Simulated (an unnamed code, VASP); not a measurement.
# VSbS4: VASP beside the unnamed code

```
V Sb S
1.0
     0.00000    3.78964    3.78964
     3.78964    0.00000    3.78964
     3.78964    3.78964    0.00000
V Sb S
1 1 4
Direct
  0.25000 0.25000 0.25000
  0.00000 0.00000 0.00000
  0.62271 0.62271 0.62271
  0.62271 0.62271 0.13187
  0.62271 0.13187 0.62271
  0.13187 0.62271 0.62271
```

Change from the starting cell: species swapped into the ErInCu4 type (F-43m, No. 216).

Alike in both runs: functional PBE; k mesh 8 × 8 × 8; occupations gaussian, width 0.1 eV; collinear spin.

The unnamed code relaxed the structure, and its values are those at the end. VASP's run is a single point on that final structure, the one shown.

|  | VASP | unnamed code |
| --- | --- | --- |
| version | VASP 6.6.1 | unnamed code |
| potentials or method | VASP PAW PBE potentials, release 64 (V_sv, Sb, S) | scalar-relativistic, plane waves, PAW |
| plane-wave cutoff (eV) | 520 | 420 |
| valence electrons in the cell | 42 | 52 |

```tsv
	VASP	unnamed code	unnamed code less VASP
gap on the k mesh at the Fermi level (eV)	none	none	-
pressure (GPa)	-0.1	0.0	+0.15
rms of the force components (eV/Å)	0.009	0.007	-0.0020
net moment per atom (μB)	0.43	0.43	-0.001
size of the moment on the site where the two differ most (μB)	2.55	2.67	+0.122
```

Site moments also hang on the region over which each program counts them. A gap of «none» marks a metal or a gap that the smearing closes. VASP's potentials hold 42 valence electrons a cell and the unnamed code's 52, so a difference there can come from the potentials and not from the codes.

Neither program's run includes spin-orbit coupling.

Run times:

|  | VASP | unnamed code |
| --- | --- | --- |
| wall time | not given | 66 s |
| run on | 1 core | 1 thread |
| processor | AMD EPYC 9R45 (Zen 5) | Intel Xeon Platinum 8488C (Sapphire Rapids) |
| launch command | `mpirun -np 1 vasp_std > vasp.out` | `dft run input.yaml --threads 1 --pin off --max-ram 2560MiB --backend cpu --events-out ev --progress --plain --runs-dir out` |

Each time is that of a single run on a shared host, so it is rough. The unnamed code's time covers its whole relaxation, of 4 steps. The unnamed code was a development build.
